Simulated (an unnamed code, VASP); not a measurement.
**One calculation of KF, two programs**

```
K F
1.0
     0.00000    2.71038    2.71038
     2.71038    0.00000    2.71038
     2.71038    2.71038    0.00000
K F
1 1
Direct
  0.00000 0.00000 0.00000
  0.50000 0.50000 0.50000
```

Alike in both runs: functional PBE; k mesh 8 × 8 × 8; no spin polarisation.

The unnamed code relaxed the structure, and its values are those at the end. VASP's run is a single point on that final structure, the one shown.

```csv
,VASP,unnamed code
version,VASP 6.6.1,unnamed code
potentials or method,"VASP PAW PBE potentials, release 64 (K_sv, F)","scalar-relativistic, plane waves, PAW"
plane-wave cutoff (eV),600,420
occupations,"gaussian, width 0.01 eV",fixed
valence electrons in the cell,16,16
```

VASP gave:

| Quantity | Value |
| --- | --- |
| gap on the k mesh at the Fermi level (eV) | 5.95 |
| least direct gap on the mesh (eV) | 5.95 |
| pressure (GPa) | 0.0 |

Estimate the unnamed code's values.

gap on the k mesh at the Fermi level (eV): 5.96; least direct gap on the mesh (eV): 5.96; pressure (GPa): 0.0.

How long it took:

- unnamed code: 1.7 s of wall time on 1 thread of an Intel Xeon 6975P-C (Granite Rapids), started by `dft run input.yaml --threads 1 --pin off --max-ram 2560MiB --backend cpu --events-out ev --progress --plain --runs-dir out`.

Each time is that of a single run on a shared host, so it is rough. The unnamed code's time covers its whole relaxation, of 3 steps. The unnamed code was a development build.
